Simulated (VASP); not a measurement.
Te2W, a slab with vacuum:

```
CELL_PARAMETERS angstrom
3.56037 0.00000 0.00000
-1.78019 3.08337 0.00000
0.00000 0.00000 31.69871
ATOMIC_POSITIONS crystal
W 0.33333 0.66667 0.28392
Te 0.66667 0.33333 0.34048
Te 0.66667 0.33333 0.22737
```

Base run:

| Quantity | Value |
| --- | --- |
| Program | VASP 6.6.1 |
| Functional | PBEsol |
| Potentials or basis | VASP PAW PBE potentials, release 64 (W_sv, Te) |
| Cutoff | 400 eV |
| k mesh | 6 × 6 × 1 |
| Occupations | gaussian, width 0.01 eV |
| Spin | no spin polarisation |

Its results: band gap on the k mesh 1.01 eV; largest force 0.074 eV/Å.

The run is repeated on the same cell with these changes: functional from PBEsol to r2SCAN; cutoff from 400 eV to 440 eV; further incar settings from ALGO = Normal; EDIFF = 1e-06; NBANDS = 20; NELMDL = -8 to ALGO = Normal; EDIFF = 1e-06; NBANDS = 20. What comes out?

Band gap on the k mesh 1.11 eV; largest force 0.031 eV/Å.

Caveats: the PAW data sets were made with another functional, which shifts forces and pressure a little; spin-orbit coupling is left out, which moves the levels of the heavy elements.

A k mesh can miss the band edges.

Wall times with 3 atoms in the input: PBEsol single point, 61 s; r2SCAN single point, 4.5 min. They ran on one MPI rank of Intel Xeon (Emerald Rapids). Launch command: `mpirun -np 1 vasp_std > vasp.out`. Each time covers all that its run computed. The hosts were shared, so the times are rough.
